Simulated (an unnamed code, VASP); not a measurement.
# ZnH: VASP beside the unnamed code

INCAR

```
  PREC = Accurate
  ENCUT = 600
  EDIFF = 1E-7
  ISMEAR = 0
  SIGMA = 0.1
  LREAL = False
  LASPH = True
  NELM = 80
  ALGO = Normal
  ISIF = 3
  LWAVE = False
  LCHARG = False
  GGA = PE
  IBRION = 2
  NSW = 90
  EDIFFG = -0.04
```

File KPOINTS:

```
Automatic mesh
0
Gamma
  6 6 6
```

Contents of POSCAR:

```
ZnH
1.0
    2.9480170800      0.0000000000      0.0000000000
    0.0000000000      2.9480170800      0.0000000000
    0.0000000000      0.0000000000      2.9480170800
Zn H
1 1
Direct
    0.5000000000      0.5000000000      0.5000000000
    0.0000000000      0.0000000000      0.0000000000
```

Input for the unnamed code:

```yaml
crystal:
  lattice:
    - [2.94801708, 0.0, 0.0]
    - [0.0, 2.94801708, 0.0]
    - [0.0, 0.0, 2.94801708]
  atoms:
    - { symbol: Zn, position: [0.5, 0.5, 0.5] }
    - { symbol: H, position: [0.0, 0.0, 0.0] }
basis:
  ecutwfc: 420
kpoints:
  mp_grid: { grid: [6, 6, 6] }
hamiltonian:
  xc: pbe
scf:
  occupations: { method: gaussian, width: 0.1 }
  lower_state_search: "off"
output:
  forces: true
  stress: true
  eigenvalues: true
relax:
  adjacent_minimum: "off"
  f_tol: 0.04
  max_steps: 70
  cell: { stress_tol: 0.4 }
```

Alike in both runs: task relaxation of cell and atoms; functional PBE; k mesh 6 × 6 × 6; occupations gaussian, width 0.1 eV; no spin polarisation.

|  | VASP | unnamed code |
| --- | --- | --- |
| version | VASP 6.6.1 | unnamed code |
| potentials or method | VASP PAW PBE potentials, release 64 (Zn, H), cutoff 600 eV | scalar-relativistic, plane waves, PAW |
| valence electrons in the cell | 13 | 13 |

```csv
,VASP,unnamed code,unnamed code less VASP
"gap on the k mesh at the Fermi level, each at its own relaxed structure (eV)",none,none,-
relaxed volume (Å³/atom),9.96,10.00,+0.037
relaxed cell length with the largest relative difference (Å),2.711,2.714,+0.0033
```

A gap of «none» marks a metal or a gap that the smearing closes.

Noted on VASP's run: the volume moved by over 15 %.

Time and hardware:

|  | VASP | unnamed code |
| --- | --- | --- |
| wall time | not given | 3.7 s |
| run on | 1 core | 1 thread |
| processor | Intel Xeon 6975P-C | Arm Neoverse V1 |
| launch command | `mpirun -np 1 vasp_std > vasp.out` | `dft run input.yaml --threads 1 --pin off --max-ram 2048MiB --backend cpu --events-out ev --progress --plain --runs-dir out` |

Each time is that of a single run on a host shared with other jobs, which can slow it. The unnamed code's time covers its whole relaxation, of 6 steps. The unnamed code was a development build. These times show the scale of the cost.
